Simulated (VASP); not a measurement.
Si5Cl, 12 atoms in the cell. The cell holds a slab with vacuum, 12 atoms: a = 3.842 Å, b = 3.842 Å, c = 31.492 Å, α = 90.00°, β = 90.00°, γ = 120.00°. 

```yaml
Program: VASP 6.6.1
Task: single point
Functional: PBEsol
Potentials_or_basis: VASP PAW PBE potentials, release 64 (Si, Cl)
Cutoff: 400 eV
k_mesh: 9 × 9 × 1
Occupations: gaussian, width 0.03 eV
Spin: no spin polarisation
Dipole_correction: yes
Further_INCAR_settings: ALGO = Normal; EDIFF = 1e-06; NBANDS = 39; NELMDL = -8
```

Potentials or basis: VASP PAW PBE potentials, release 64 (Si, Cl).

Run with:

```console
$ cat potpaw_PBE.64/Si/POTCAR potpaw_PBE.64/Cl/POTCAR > POTCAR
$ mpirun -np 1 vasp_std > vasp.out
```

Hardware: 1 thread of AMD EPYC 7R43 64-Core Processor (Zen 3), on a shared host.

**Question.** Estimate the wall time of this run.

**Answer.** It took 7.7 min on 1 thread of AMD EPYC 7R43 64-Core Processor (Zen 3), with other jobs on the host, peak memory 0.42 GiB. Counts: scf iterations 28, k points 12.
